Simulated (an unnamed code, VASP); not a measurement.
# BaAlSiH: VASP beside the unnamed code

```
CELL_PARAMETERS angstrom
4.00916 0.00000 0.00000
-2.00458 3.47203 0.00000
0.00000 0.00000 5.26255
ATOMIC_POSITIONS crystal
Ba 0.00000 0.00000 0.00044
Al 0.66667 0.33333 0.46525
Si 0.33333 0.66667 0.54231
H 0.66667 0.33333 0.13491
```

Change from the starting cell: strain -0.0750 x Voigt [1, 1, 0, 0, 0, 0].

Alike in both runs: task single point; functional LDA; k mesh 9 × 9 × 6; occupations gaussian, width 0.05 eV; no spin polarisation.

|  | VASP | unnamed code |
| --- | --- | --- |
| version | VASP 6.6.1 | unnamed code |
| potentials or method | VASP PAW LDA potentials, release 64 (Ba_sv, Al, Si, H) | scalar-relativistic, plane waves, PAW |
| plane-wave cutoff (eV) | 500 | 420 |
| valence electrons in the cell | 18 | 18 |

VASP gave:

| Quantity | Value |
| --- | --- |
| gap on the k mesh at the Fermi level (eV) | 0.57 |
| least direct gap on the mesh (eV) | 1.52 |
| pressure (GPa) | 8.8 |
| traceless stress, the component that is largest in VASP (GPa) | -7.88 |
| rms of the force components (eV/Å) | 0.055 |

**Question.** Estimate the unnamed code's values.

**Answer.** gap on the k mesh at the Fermi level (eV): 0.57; least direct gap on the mesh (eV): 1.48; pressure (GPa): 8.0; traceless stress, the component that is largest in VASP (GPa): -7.77; rms of the force components (eV/Å): 0.065.

LDA's correlation is that of Perdew and Zunger in VASP and of Perdew and Wang (1992) in the unnamed code. Atom by atom the forces differ by 0.012 eV/Å (rms over components).

Neither program's run includes spin-orbit coupling.
